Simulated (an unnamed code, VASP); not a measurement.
## One calculation of Hg, two programs

INCAR

```
PREC = Accurate
ENCUT = 600
EDIFF = 1E-6
ISMEAR = -1
SIGMA = 0.03
LREAL = False
LASPH = True
NELM = 100
ALGO = Normal
ISIF = 3
LWAVE = False
LCHARG = False
GGA = PE
IBRION = 2
NSW = 100
EDIFFG = -0.005
```

KPOINTS

```
Automatic mesh
0
Gamma
  13 13 7
```

POSCAR

```
Hg
1.0
    3.1416208865      0.0000000000      0.0000000000
   -1.5708104433      2.7207234968      0.0000000000
    0.0000000000      0.0000000000      5.0894258362
Hg
2
Direct
    0.3333333333      0.6666666667      0.2500000000
    0.6666666667      0.3333333333      0.7500000000
```

Input for the unnamed code:

```yaml
crystal:
  lattice:
    - [3.1416208865, 0.0, 0.0]
    - [-1.5708104433, 2.7207234968, 0.0]
    - [0.0, 0.0, 5.0894258362]
  atoms:
    - { symbol: Hg, position: [0.3333333333, 0.6666666667, 0.25] }
    - { symbol: Hg, position: [0.6666666667, 0.3333333333, 0.75] }
kpoints:
  mp_grid: { grid: [13, 13, 7] }
scf:
  occupations: { method: fermi_dirac, width: 0.03 }
hamiltonian:
  xc: pbe
  pseudopotentials: { kind: paw }
output:
  forces: true
  stress: true
relax:
  f_tol: 0.005
  max_steps: 80
  cell: {}
```

Alike in both runs: task relaxation of cell and atoms; functional PBE; k mesh 13 × 13 × 7; occupations fermi-dirac, width 0.03 eV; no spin polarisation.

|  | VASP | unnamed code |
| --- | --- | --- |
| version | VASP 6.6.1 | unnamed code |
| potentials or method | VASP PAW PBE potentials, release 64 (Hg) | PAW with the unnamed code's default frozen-core files, scalar-relativistic |
| plane-wave cutoff (eV) | 600 | 420 |
| valence electrons in the cell | 24 | 40 |

The unnamed code gave:

| Item | Value |
| --- | --- |
| relaxed volume (Å³/atom) | 31.35 |
| relaxed cell length with the largest relative difference (Å) | 3.590 |

**Question.** What did VASP give for the same quantities?

**Answer.** Relaxed volume (Å³/atom): 31.63; relaxed cell length with the largest relative difference (Å): 3.611.

VASP's potentials hold 24 valence electrons a cell and the unnamed code's 40, so a difference there can come from the potentials and not from the codes.

Spin-orbit coupling is off throughout. Noted on VASP's run: the volume moved by over 15 %.
